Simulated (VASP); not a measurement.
# Al4Ru3 (P4/mmm) in VASP: settings compared

The runs below take Al4Ru3 through single point, with PBE, r2SCAN.

All numbers are computed with VASP 6.6.1; they aren't measurements. Logs are shortened: lines on timing, memory, paths and dates and some standing lists are left out, and cuts for length are marked.

### 1 The cell of the first run

The structure is tetragonal, space group P4/mmm (No. 123). The conventional cell has a = 4.630 Å, b = 4.630 Å, c = 7.354 Å, α = 90.00°, β = 90.00°, γ = 90.00°. Al (site symmetry 2mm) has 3 Ru at 2.39 to 3.33 Å and 5 Al at 2.56 to 3.27 Å within 3.4 Å. Ru (site symmetry 4/mmm) has 4 Ru at 2.31 Å within 3.1 Å. Ru (site symmetry mmm) has 2 Ru at 2.31 Å and 2 Al at 2.39 Å within 3.1 Å.

The cell was generated, and may not be a known phase.

### 2 Single point, PBE

The input, INCAR:

```
PREC = Accurate
ENCUT = 500
EDIFF = 1E-6
ISMEAR = 0
SIGMA = 0.2
LREAL = False
LASPH = True
NELM = 120
ALGO = Normal
ISIF = 2
LWAVE = False
LCHARG = True
GGA = PE
LELF = True
LVHAR = True
NBANDS = 36
GGA_COMPAT = False
```

The input, KPOINTS:

```
Automatic mesh
0
Gamma
  4 4 3
```

The input, POSCAR:

```
Al4Ru3
1.0
    4.6295281672      0.0000000000      0.0000000000
    0.0000000000      4.6295281672      0.0000000000
    0.0000000000      0.0000000000      7.3535862794
Al Ru
4 3
Direct
    0.0000000000      0.5000000000      0.8256279298
    0.5000000000      0.0000000000      0.8256279298
    0.0000000000      0.5000000000      0.1743720702
    0.5000000000      0.0000000000      0.1743720702
    0.5000000000      0.5000000000      0.5000000000
    0.0000000000      0.5000000000      0.5000000000
    0.5000000000      0.0000000000      0.5000000000
```

Potentials or basis: VASP PAW PBE potentials, release 64 (Al, Ru_pv).

Launch:

```
$ cat potpaw_PBE.64/Al/POTCAR potpaw_PBE.64/Ru_pv/POTCAR > POTCAR
$ mpirun -np 1 vasp_std > vasp.out
```

OUTCAR:

```text
PREC = Accurate
   ENCUT = 500
   EDIFF = 1E-6
   ISMEAR = 0
   LREAL = False
   LASPH = True
   NELM = 120
   ISIF = 2
   GGA = PE

 ion  position               nearest neighbor table
   1  0.000  0.500  0.826-   6 2.39   3 2.56   2 3.27   2 3.27   2 3.27   2 3.27   5 3.33   5 3.33

   2  0.500  0.000  0.826-   7 2.39   4 2.56   1 3.27   1 3.27   1 3.27   1 3.27   5 3.33   5 3.33

   3  0.000  0.500  0.174-   6 2.39   1 2.56   4 3.27   4 3.27   4 3.27   4 3.27   5 3.33   5 3.33

   4  0.500  0.000  0.174-   7 2.39   2 2.56   3 3.27   3 3.27   3 3.27   3 3.27   5 3.33   5 3.33

   5  0.500  0.500  0.500-   6 2.31   7 2.31   7 2.31   6 2.31   1 3.33   2 3.33   2 3.33   4 3.33
                             3 3.33   1 3.33   3 3.33   4 3.33
   6  0.000  0.500  0.500-   5 2.31   5 2.31   1 2.39   3 2.39   7 3.27   7 3.27   7 3.27   7 3.27

   7  0.500  0.000  0.500-   5 2.31   5 2.31   2 2.39   4 2.39   6 3.27   6 3.27   6 3.27   6 3.27

  LATTYP: Found a simple tetragonal cell.
 ALAT       =     4.6295281672
 C/A-ratio  =     1.5884094477

  Lattice vectors:

 A1 = (   4.6295281672,   0.0000000000,   0.0000000000)
 A2 = (   0.0000000000,   4.6295281672,   0.0000000000)
 A3 = (   0.0000000000,   0.0000000000,   7.3535862794)

Analysis of symmetry for initial positions (statically):
=====================================================================
 Subroutine PRICEL returns:
 Original cell was already a primitive cell.

 Routine SETGRP: Setting up the symmetry group for a
 simple tetragonal supercell.

 Subroutine GETGRP returns: Found 16 space group operations
 (whereof 16 operations were pure point group operations)
 out of a pool of 16 trial point group operations.

The static configuration has the point symmetry D_4h.

Analysis of symmetry for dynamics (positions and initial velocities):
=====================================================================
 Subroutine PRICEL returns:
 Original cell was already a primitive cell.

 Routine SETGRP: Setting up the symmetry group for a
 simple tetragonal supercell.

 Subroutine GETGRP returns: Found 16 space group operations
 (whereof 16 operations were pure point group operations)
 out of a pool of 16 trial point group operations.

The dynamic configuration has the point symmetry D_4h.

 Subroutine INISYM returns: Found 16 space group operations
 (whereof 16 operations are pure point group operations),
 and found     1 'primitive' translations

----------------------------------------------------------------------------------------

                                     Primitive cell

  volume of cell :     157.6060

  direct lattice vectors                    reciprocal lattice vectors
     4.629528167  0.000000000  0.000000000     0.216004734  0.000000000  0.000000000
     0.000000000  4.629528167  0.000000000     0.000000000  0.216004734  0.000000000
     0.000000000  0.000000000  7.353586279     0.000000000  0.000000000  0.135988069

  length of vectors
     4.629528167  4.629528167  7.353586279     0.216004734  0.216004734  0.135988069

  position of ions in fractional coordinates (direct lattice)
     0.000000000  0.500000000  0.825627930
     0.500000000  0.000000000  0.825627930
     0.000000000  0.500000000  0.174372070
     0.500000000  0.000000000  0.174372070
     0.500000000  0.500000000  0.500000000
     0.000000000  0.500000000  0.500000000
     0.500000000  0.000000000  0.500000000

  ion indices of the primitive-cell ions
   primitive index   ion index
                 1           1
                 2           2
                 3           3
                 4           4
                 5           5
                 6           6
                 7           7

----------------------------------------------------------------------------------------

 KPOINTS: Automatic mesh

Automatic generation of k-mesh.
 Grid dimensions read from file:
 generate k-points for:    4    4    3

 Generating k-lattice:

  Cartesian coordinates                     Fractional coordinates (reciprocal lattice)
     0.054001183  0.000000000  0.000000000     0.250000000  0.000000000  0.000000000
     0.000000000  0.054001183  0.000000000     0.000000000  0.250000000  0.000000000
     0.000000000  0.000000000  0.045329356     0.000000000  0.000000000  0.333333333

  Length of vectors
     0.054001183  0.054001183  0.045329356

  Shift w.r.t. Gamma in fractional coordinates (k-lattice)
     0.000000000  0.000000000  0.000000000

 Subroutine IBZKPT returns following result:
 ===========================================

 Found     12 irreducible k-points:

 Following reciprocal coordinates:
            Coordinates               Weight
  0.000000  0.000000  0.000000      1.000000
  0.250000  0.000000  0.000000      4.000000
  0.500000  0.000000  0.000000      2.000000
  0.250000  0.250000  0.000000      4.000000
  0.500000  0.250000  0.000000      4.000000
  0.500000  0.500000  0.000000      1.000000
  0.000000  0.000000  0.333333      2.000000
  0.250000  0.000000  0.333333      8.000000
  0.500000  0.000000  0.333333      4.000000
  0.250000  0.250000  0.333333      8.000000
  0.500000  0.250000  0.333333      8.000000
  0.500000  0.500000  0.333333      2.000000
   k-points           NKPTS =     12   k-points in BZ     NKDIM =     12   number of bands    NBANDS=     36
   number of dos      NEDOS =    301   number of ions     NIONS =      7
   total plane-waves  NPLWV =  69984
   dimension x,y,z NGX =    36 NGY =   36 NGZ =   54
   dimension x,y,z NGXF=    72 NGYF=   72 NGZF=  108
   ions per type =               4   3
   NGX,Y,Z   is equivalent  to a cutoff of  12.93, 12.93, 12.21 a.u.
   NGXF,Y,Z  is equivalent  to a cutoff of  25.86, 25.86, 24.42 a.u.
 SYSTEM =  unknown system
   PREC   = accura    normal or accurate (medium, high low for compatibility)
   ISTART =      0    job   : 0-new  1-cont  2-samecut
   ICHARG =      2    charge: 1-file 2-atom 10-const
   ISPIN  =      1    spin polarized calculation?
   LNONCOLLINEAR =      F non collinear calculations
   LSORBIT =      F    spin-orbit coupling
   LASPH  =      T    aspherical Exc in radial PAW
   ENCUT  =  500.0 eV  36.75 Ry    6.06 a.u.   8.44  8.44 13.41*2*pi/ulx,y,z
   NELM   =    120;   NELMIN=  2; NELMDL= -5     # of ELM steps
   EDIFF  = 0.1E-05   stopping-criterion for ELM
   LREAL  =      F    real-space projection
   EDIFFG = 0.1E-04   stopping-criterion for IOM
   NSW    =      0    number of steps for IOM
   IBRION =     -1    ionic relax: 0-MD 1-quasi-New 2-CG
   NFREE  =      0    steps in history (QN), initial steepest desc. (CG)
   ISIF   =      2    stress and relaxation
   ISYM   =      2    0-nonsym 1-usesym 2-fastsym
   POTIM  = 0.5000    time-step for ionic-motion
   TEBEG  =    0.0;   TEEND  =   0.0 temperature during run
   PSTRESS=    0.0 pullay stress
   NELECT =      54.0000    total number of electrons
   NUPDOWN=      -1.0000    fix difference up-down
   EMIN   =  10.00;   EMAX   =-10.00  energy-range for DOS
   EFERMI =   0.00;   METHOD = LEGACY
   ISMEAR =     0;   SIGMA  =   0.20  broadening in eV -4-tet -1-fermi 0-gaus
   EFERMI_NEDOS =   21; number of points for ismear=-14 and -15
   IALGO  =     38    algorithm
   IMIX   =      4    mixing-type and parameters
     AMIX     =   0.40;   BMIX     =  1.00
     AMIX_MAG =   1.60;   BMIX_MAG =  1.00
  volume/ion in A,a.u.               =      22.52       151.94
  Fermi-wavevector in a.u.,A,eV,Ry     =   1.145553  2.164781 17.854813  1.312292
  Thomas-Fermi vector in A             =   2.282241
   LORBIT       =      0    0 simple, 1 ext, 2 COOP (PROOUT), +10 PAW based schemes
   GGA     = PE    functional components
   LHFCALC =     F    Hartree Fock is set to
   AEXX    =    0.0000 exact exchange contribution
   IVDW    =     0    specifies the selected vdW correction
   LEPSILON=     F    determine dielectric tensor
   LRPA    =     F    only Hartree local field effects (RPA)
 non-spin polarized calculation
 Gauss-broadening in eV      SIGMA  =   0.20
  energy-cutoff  :      500.00
  volume of cell :      157.61
 maximum number of plane-waves:      4036
 NGX is ok and might be reduce to    36

 number of electron      54.0000027 magnetization

 Free energy of the ion-electron system (eV)
  ---------------------------------------------------
  ext. energy  EPLUGINS =         0.00000000
  ---------------------------------------------------
  free energy    TOTEN  =       -35.72596487 eV

  energy without entropy =      -35.54748302  energy(sigma->0) =      -35.63672394

 E-fermi :   5.3610     XC(G=0):  -9.6993

 val. band max:        5.3550428202   @ k =   0.0000   0.0000   0.3333
 cond. band min:       5.4271459007   @ k =   0.2500   0.0000   0.0000
 fundamental gap:      0.0721030805
 Fermi energy:         5.3609858050

 k-point     1 :       0.0000    0.0000    0.0000
  band No.  band energies     occupation
      1     -38.8611      2.00000
      2     -38.8611      2.00000
      3     -37.5918      2.00000
      4     -36.9439      2.00000
      5     -36.9058      2.00000
      6     -36.8503      2.00000
[... 28 lines left out ...]
     35       8.5401      0.00000
     36       8.8068      0.00000

 k-point     2 :       0.2500    0.0000    0.0000
  band No.  band energies     occupation
      1     -38.8583      2.00000
      2     -38.6055      2.00000
      3     -37.5806      2.00000
      4     -37.0368      2.00000
      5     -36.9463      2.00000
      6     -36.9158      2.00000
[... 28 lines left out ...]
     35       8.4299      0.00000
     36       8.7781      0.00000

 k-point     3 :       0.5000    0.0000    0.0000
  band No.  band energies     occupation
      1     -38.8554      2.00000
      2     -38.1730      2.00000
      3     -37.5689      2.00000
      4     -37.5037      2.00000
      5     -36.9509      2.00000
      6     -36.9241      2.00000
[... 28 lines left out ...]
     35       9.2225      0.00000
     36       9.3272      0.00000

 k-point     4 :       0.2500    0.2500    0.0000
  band No.  band energies     occupation
      1     -38.6054      2.00000
      2     -38.5992      2.00000
      3     -37.5691      2.00000
      4     -37.0403      2.00000
      5     -37.0219      2.00000
      6     -36.9474      2.00000
[... 28 lines left out ...]
     35       8.5477      0.00000
     36       8.8084      0.00000

 k-point     5 :       0.5000    0.2500    0.0000
  band No.  band energies     occupation
      1     -38.5991      2.00000
      2     -38.1678      2.00000
      3     -37.5571      2.00000
      4     -37.5040      2.00000
      5     -37.0244      2.00000
      6     -36.9509      2.00000
[... 28 lines left out ...]
     35       8.3843      0.00000
     36       9.0965      0.00000

 k-point     6 :       0.5000    0.5000    0.0000
  band No.  band energies     occupation
      1     -38.1626      2.00000
      2     -38.1626      2.00000
      3     -37.5446      2.00000
      4     -37.5271      2.00000
      5     -37.4801      2.00000
      6     -36.9509      2.00000
[... 28 lines left out ...]
     35       6.7376      0.00000
     36       7.5408      0.00000

 k-point     7 :       0.0000    0.0000    0.3333
  band No.  band energies     occupation
      1     -38.8611      2.00000
      2     -38.8611      2.00000
      3     -37.5918      2.00000
      4     -36.9439      2.00000
      5     -36.9058      2.00000
      6     -36.8503      2.00000
[... 28 lines left out ...]
     35       8.1548      0.00000
     36      10.3723      0.00000

 k-point     8 :       0.2500    0.0000    0.3333
  band No.  band energies     occupation
      1     -38.8583      2.00000
      2     -38.6055      2.00000
      3     -37.5806      2.00000
      4     -37.0368      2.00000
      5     -36.9463      2.00000
      6     -36.9158      2.00000
[... 28 lines left out ...]
     35       8.5516      0.00000
     36       8.9134      0.00000

 k-point     9 :       0.5000    0.0000    0.3333
  band No.  band energies     occupation
      1     -38.8554      2.00000
      2     -38.1730      2.00000
      3     -37.5689      2.00000
      4     -37.5037      2.00000
      5     -36.9509      2.00000
      6     -36.9241      2.00000
[... 28 lines left out ...]
     35       7.9842      0.00000
     36       8.1806      0.00000

 k-point    10 :       0.2500    0.2500    0.3333
  band No.  band energies     occupation
      1     -38.6054      2.00000
      2     -38.5992      2.00000
      3     -37.5691      2.00000
      4     -37.0403      2.00000
      5     -37.0219      2.00000
      6     -36.9474      2.00000
[... 28 lines left out ...]
     35       8.3340      0.00000
     36       8.3443      0.00000

 k-point    11 :       0.5000    0.2500    0.3333
  band No.  band energies     occupation
      1     -38.5991      2.00000
      2     -38.1678      2.00000
      3     -37.5571      2.00000
      4     -37.5040      2.00000
      5     -37.0243      2.00000
      6     -36.9509      2.00000
[... 28 lines left out ...]
     35       8.2950      0.00000
     36       8.5394      0.00000

 k-point    12 :       0.5000    0.5000    0.3333
  band No.  band energies     occupation
      1     -38.1626      2.00000
      2     -38.1626      2.00000
      3     -37.5447      2.00000
      4     -37.5271      2.00000
      5     -37.4801      2.00000
      6     -36.9509      2.00000
[... 28 lines left out ...]
     35       8.2179      0.00000
     36       9.0769      0.00000

------------------------ aborting loop because EDIFF is reached ----------------------------------------

  FORCE on cell =-STRESS in cart. coord.  units (eV):
  Direction    XX          YY          ZZ          XY          YZ          ZX
  --------------------------------------------------------------------------------------
  -------------------------------------------------------------------------------------
  Total       -0.0003980     -0.0003980      0.1466626      0.0000000      0.0000000      0.0000000
  in kB       -0.0040460     -0.0040460      1.4909300      0.0000000      0.0000000      0.0000000
  external PRESSURE =       0.4942793 kB  Pullay stress =       0.0000000 kB

 VOLUME and BASIS-vectors are now :
 -----------------------------------------------------------------------------
  energy-cutoff  :      500.00
  volume of cell :      157.61
      direct lattice vectors                 reciprocal lattice vectors
     4.629528167  0.000000000  0.000000000     0.216004734  0.000000000  0.000000000
     0.000000000  4.629528167  0.000000000     0.000000000  0.216004734  0.000000000
     0.000000000  0.000000000  7.353586279     0.000000000  0.000000000  0.135988069

 POSITION                                       TOTAL-FORCE (eV/Angst)
 -----------------------------------------------------------------------------------
      0.00000      2.31476      6.07133        -0.000000     -0.000000      0.002213
      2.31476      0.00000      6.07133         0.000000     -0.000000      0.002213
      0.00000      2.31476      1.28226         0.000000      0.000000     -0.002213
      2.31476      0.00000      1.28226         0.000000     -0.000000     -0.002213
      2.31476      2.31476      3.67679         0.000000     -0.000000      0.000000
      0.00000      2.31476      3.67679         0.000000     -0.000000      0.000000
      2.31476      0.00000      3.67679         0.000000     -0.000000      0.000000
 -----------------------------------------------------------------------------------
    total drift:                                0.000000      0.000000      0.000000

  FREE ENERGIE OF THE ION-ELECTRON SYSTEM (eV)
  ---------------------------------------------------
  free  energy   TOTEN  =       -35.7259648652 eV

  energy  without entropy=      -35.5474830186  energy(sigma->0) =      -35.63672394
```

It took 59 s on 1 thread of Intel Xeon 8481C, shared host; peak memory 0.26 GiB.

What came out:

| Quantity | Value |
| --- | --- |
| Free energy | -35.7260 eV |
| Pressure | 0.0 GPa |
| Band gap on the k mesh | zero (bands 27 and 28 overlap by 2.02 eV) |

Forces on the atoms (eV/Å):
```
Al   0.000  0.000  0.002
Al   0.000  0.000  0.002
Al   0.000  0.000 -0.002
Al   0.000  0.000 -0.002
Ru   0.000  0.000  0.000
Ru   0.000  0.000  0.000
Ru   0.000  0.000  0.000
```

Levels at points of the mesh, in eV from the Fermi level:
| k point | band 23 | band 24 | band 25 | band 26 | band 27 | band 28 | band 29 | band 30 | band 31 | band 32 |
| --- | --- | --- | --- | --- | --- | --- | --- | --- | --- | --- |
| (0.00, 0.00, 0.00) | -0.90 | -0.90 | -0.55 | -0.01 | 0.19 | 1.26 | 1.26 | 1.74 | 1.75 | 2.76 |
| (0.50, 0.00, 0.00) | -1.61 | -1.58 | -1.31 | -1.30 | -0.96 | 0.12 | 0.91 | 1.00 | 1.19 | 1.27 |
| (0.50, 0.50, 0.00) | -2.20 | -1.65 | -1.56 | -1.40 | -1.40 | -0.79 | -0.79 | -0.73 | 0.38 | 0.94 |

[end of part 1 of 2]

The gap in the log of VASP goes by the Fermi energy; the results here count the filled bands.